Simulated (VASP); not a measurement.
# Ba (Im-3m) in VASP: further runs

Runs on Ba. Level: PBEsol. Tasks: single point.

Everything below comes from runs of VASP 6.6.1. Logs are shortened: lines on timing, memory, paths and dates and some standing lists are left out, and cuts for length are marked.

### 1 The cell of the first run

The structure is cubic, space group Im-3m (No. 229). Conventional cell: a = 5.150 Å, b = 5.150 Å, c = 5.150 Å, α = 90.00°, β = 90.00°, γ = 90.00°. Within 5.8 Å of Ba (site symmetry m-3m) lie 14 Ba at 4.46 to 5.15 Å.

### 2 Single point, PBEsol (strain +0.030 along x and y, +0.030 along z)

INCAR

```
PREC = Accurate
ENCUT = 500
EDIFF = 1E-6
ISMEAR = 0
SIGMA = 0.15
LREAL = False
LASPH = True
NELM = 120
ALGO = Normal
ISIF = 2
LWAVE = False
LCHARG = False
GGA = PS
NBANDS = 11
GGA_COMPAT = False
```

KPOINTS

```
regular mesh
0
Gamma
  14 14 14
```

POSCAR

```
Ba
1.0
   -2.5750000000      2.5750000000      2.5750000000
    2.5750000000     -2.5750000000      2.5750000000
    2.5750000000      2.5750000000     -2.5750000000
Ba
1
Direct
    0.0000000000      0.0000000000      0.0000000000
```

Potentials or basis: VASP PAW PBE potentials, release 64 (Ba_sv).

On the command line:

```sh
cat potpaw_PBE.64/Ba_sv/POTCAR > POTCAR
mpirun -np 1 vasp_std > vasp.out
```

OUTCAR:

```text
PREC = Accurate
   ENCUT = 500
   EDIFF = 1E-6
   ISMEAR = 0
   LREAL = False
   LASPH = True
   NELM = 120
   ISIF = 2
   GGA = PS

 ion  position               nearest neighbor table
   1  0.000  0.000  0.000-

  LATTYP: Found a body centered cubic cell.
 ALAT       =     5.1500000000

  Lattice vectors:

 A1 = (  -2.5750000000,   2.5750000000,   2.5750000000)
 A2 = (   2.5750000000,  -2.5750000000,   2.5750000000)
 A3 = (   2.5750000000,   2.5750000000,  -2.5750000000)

Analysis of symmetry for initial positions (statically):
=====================================================================
 Subroutine PRICEL returns:
 Original cell was already a primitive cell.

 Routine SETGRP: Setting up the symmetry group for a
 body centered cubic supercell.

 Subroutine GETGRP returns: Found 48 space group operations
 (whereof 48 operations were pure point group operations)
 out of a pool of 48 trial point group operations.

The static configuration has the point symmetry O_h .

Analysis of symmetry for dynamics (positions and initial velocities):
=====================================================================
 Subroutine PRICEL returns:
 Original cell was already a primitive cell.

 Routine SETGRP: Setting up the symmetry group for a
 body centered cubic supercell.

 Subroutine GETGRP returns: Found 48 space group operations
 (whereof 48 operations were pure point group operations)
 out of a pool of 48 trial point group operations.

The dynamic configuration has the point symmetry O_h .

 Subroutine INISYM returns: Found 48 space group operations
 (whereof 48 operations are pure point group operations),
 and found     1 'primitive' translations

----------------------------------------------------------------------------------------

                                     Primitive cell

  volume of cell :      68.2954

  direct lattice vectors                    reciprocal lattice vectors
    -2.575000000  2.575000000  2.575000000     0.000000000  0.194174757  0.194174757
     2.575000000 -2.575000000  2.575000000     0.194174757  0.000000000  0.194174757
     2.575000000  2.575000000 -2.575000000     0.194174757  0.194174757  0.000000000

  length of vectors
     4.460030829  4.460030829  4.460030829     0.274604575  0.274604575  0.274604575

  position of ions in fractional coordinates (direct lattice)
     0.000000000  0.000000000  0.000000000

  ion indices of the primitive-cell ions
[... 80 lines left out ...]
   ISIF   =      2    stress and relaxation
   ISYM   =      2    0-nonsym 1-usesym 2-fastsym
   POTIM  = 0.5000    time-step for ionic-motion
   TEBEG  =    0.0;   TEEND  =   0.0 temperature during run
   PSTRESS=    0.0 pullay stress
   NELECT =      10.0000    total number of electrons
   NUPDOWN=      -1.0000    fix difference up-down
   EMIN   =  10.00;   EMAX   =-10.00  energy-range for DOS
   EFERMI =   0.00;   METHOD = LEGACY
   ISMEAR =     0;   SIGMA  =   0.15  broadening in eV -4-tet -1-fermi 0-gaus
   EFERMI_NEDOS =   21; number of points for ismear=-14 and -15
   IALGO  =     38    algorithm
   IMIX   =      4    mixing-type and parameters
     AMIX     =   0.40;   BMIX     =  1.00
     AMIX_MAG =   1.60;   BMIX_MAG =  1.00
  volume/ion in A,a.u.               =      68.30       460.88
  Fermi-wavevector in a.u.,A,eV,Ry     =   0.862868  1.630584 10.130093  0.744541
  Thomas-Fermi vector in A             =   1.980733
   LORBIT       =      0    0 simple, 1 ext, 2 COOP (PROOUT), +10 PAW based schemes
   GGA     = PS    functional components
   LHFCALC =     F    Hartree Fock is set to
   AEXX    =    0.0000 exact exchange contribution
   IVDW    =     0    specifies the selected vdW correction
   LEPSILON=     F    determine dielectric tensor
   LRPA    =     F    only Hartree local field effects (RPA)
 non-spin polarized calculation
 Gauss-broadening in eV      SIGMA  =   0.15
  energy-cutoff  :      500.00
  volume of cell :       68.30
 maximum number of plane-waves:      1752
 NGX is ok and might be reduce to    36

 number of electron      10.0000000 magnetization

 number of electron       9.9999999 magnetization

 Free energy of the ion-electron system (eV)
  ---------------------------------------------------
  ext. energy  EPLUGINS =         0.00000000
  ---------------------------------------------------
  free energy    TOTEN  =        -2.11762452 eV

  energy without entropy =       -2.10371581  energy(sigma->0) =       -2.11067016

 E-fermi :   1.2858     XC(G=0):  -7.2488

 val. band max:        1.2827983594   @ k =  -0.3571   0.4286   0.2857
 cond. band min:       1.3023803775   @ k =   0.5000   0.5000   0.2857
 fundamental gap:      0.0195820181
 Fermi energy:         1.2857756964

 k-point     1 :       0.0000    0.0000    0.0000
  band No.  band energies     occupation
      1     -27.7200      2.00000
      2     -12.6897      2.00000
      3     -12.6897      2.00000
      4     -12.6897      2.00000
      5      -1.4358      2.00000
      6       3.0045      0.00000
      7       3.0045      0.00000
      8       3.0045      0.00000
      9       4.3312      0.00000
     10       4.3312      0.00000
     11       7.9927      0.00000
[... 309 lines left out ...]
 k-point    24 :       0.3571    0.2857    0.0000
  band No.  band energies     occupation
      1     -27.6860      2.00000
      2     -12.9630      2.00000
      3     -12.9083      2.00000
      4     -12.7342      2.00000
      5       1.2762      1.07224
      6       1.7565      0.00001
      7       1.8126      0.00000
      8       4.4060      0.00000
      9       4.6729      0.00000
     10       5.5914      0.00000
     11       7.0486      0.00000

 [... further k-points ...]

------------------------ aborting loop because EDIFF is reached ----------------------------------------

  FORCE on cell =-STRESS in cart. coord.  units (eV):
  Direction    XX          YY          ZZ          XY          YZ          ZX
  --------------------------------------------------------------------------------------
  -------------------------------------------------------------------------------------
  Total       -0.4872918     -0.4872918     -0.4872918      0.0000000     -0.0000000      0.0000000
  in kB      -11.4316267    -11.4316267    -11.4316267      0.0000000     -0.0000000      0.0000000
  external PRESSURE =     -11.4316267 kB  Pullay stress =       0.0000000 kB

 VOLUME and BASIS-vectors are now :
 -----------------------------------------------------------------------------
  energy-cutoff  :      500.00
  volume of cell :       68.30
      direct lattice vectors                 reciprocal lattice vectors
    -2.575000000  2.575000000  2.575000000     0.000000000  0.194174757  0.194174757
     2.575000000 -2.575000000  2.575000000     0.194174757  0.000000000  0.194174757
     2.575000000  2.575000000 -2.575000000     0.194174757  0.194174757  0.000000000

 POSITION                                       TOTAL-FORCE (eV/Angst)
 -----------------------------------------------------------------------------------
      0.00000      0.00000      0.00000        -0.000000     -0.000000     -0.000000
 -----------------------------------------------------------------------------------
    total drift:                               -0.000000      0.000000      0.000000

  FREE ENERGIE OF THE ION-ELECTRON SYSTEM (eV)
  ---------------------------------------------------
  free  energy   TOTEN  =        -2.1176245159 eV

  energy  without entropy=       -2.1037158131  energy(sigma->0) =       -2.11067016
```

Wall time 47 s (1 thread of Intel Xeon 8481C, shared host); peak memory 0.24 GiB.

What came out:

```
Free energy            : -2.1176 eV
Pressure               : -1.1 GPa
Band gap on the k mesh : zero (bands 5 and 6 overlap by 0.79 eV)
```

Caveat: the cell differs from its parent crystal (strain +0.030 along x and y, +0.030 along z); the PAW data sets were made with another functional, which shifts forces and pressure a little; spin-orbit coupling is left out, which moves the levels of the heavy elements.

### 3 Single point, PBEsol (strain -0.015 along x and y, -0.015 along z)

INCAR

```
SYSTEM = Ba
  PREC = Accurate
  ENCUT = 500
  EDIFF = 1E-6
  ISMEAR = 0
  SIGMA = 0.15
  LREAL = .FALSE.
  LASPH = .TRUE.
  NELM = 120
  ALGO = Normal
  ISIF = 2
  LWAVE = .FALSE.
  LCHARG = .FALSE.
  GGA = PS
  NBANDS = 11
  GGA_COMPAT = .FALSE.
```

KPOINTS

```
regular mesh
0
G
  14 14 14
  0 0 0
```

POSCAR

```
Ba
1.0
   -2.4625000000      2.4625000000      2.4625000000
    2.4625000000     -2.4625000000      2.4625000000
    2.4625000000      2.4625000000     -2.4625000000
Ba
1
Direct
    0.0000000000      0.0000000000      0.0000000000
```

Potentials or basis: VASP PAW PBE potentials, release 64 (Ba_sv).

On the command line:

```sh
cat potpaw_PBE.64/Ba_sv/POTCAR > POTCAR
mpirun -np 1 vasp_std > vasp.out
```

Run time: 31 s. Hardware: 1 thread of Intel Xeon 8481C, shared host; peak memory 0.21 GiB.

Results (log left out):

```yaml
Free_energy: -2.1551 eV
Pressure: -0.2 GPa
Band_gap_on_the_k_mesh: zero (bands 5 and 6 overlap by 1.07 eV)
```

Levels at points of the mesh, in eV from the Fermi level:
| k point | band 1 | band 2 | band 3 | band 4 | band 5 | band 6 | band 7 | band 8 | band 9 | band 10 |
| --- | --- | --- | --- | --- | --- | --- | --- | --- | --- | --- |
| (0.00, 0.00, 0.00) | -28.76 | -13.66 | -13.66 | -13.66 | -2.79 | 1.88 | 1.88 | 1.88 | 3.39 | 3.39 |
| (0.50, 0.00, 0.00) | -28.71 | -14.21 | -13.83 | -13.66 | -0.93 | 0.67 | 1.43 | 3.36 | 3.98 | 5.54 |
| (0.50, 0.50, 0.50) | -28.66 | -14.04 | -14.04 | -14.04 | -0.61 | -0.61 | 4.61 | 4.61 | 4.61 | 5.00 |

Caveat: the cell differs from its parent crystal (strain -0.015 along x and y, -0.015 along z); the PAW data sets were made with another functional, which shifts forces and pressure a little; spin-orbit coupling is left out, which moves the levels of the heavy elements.
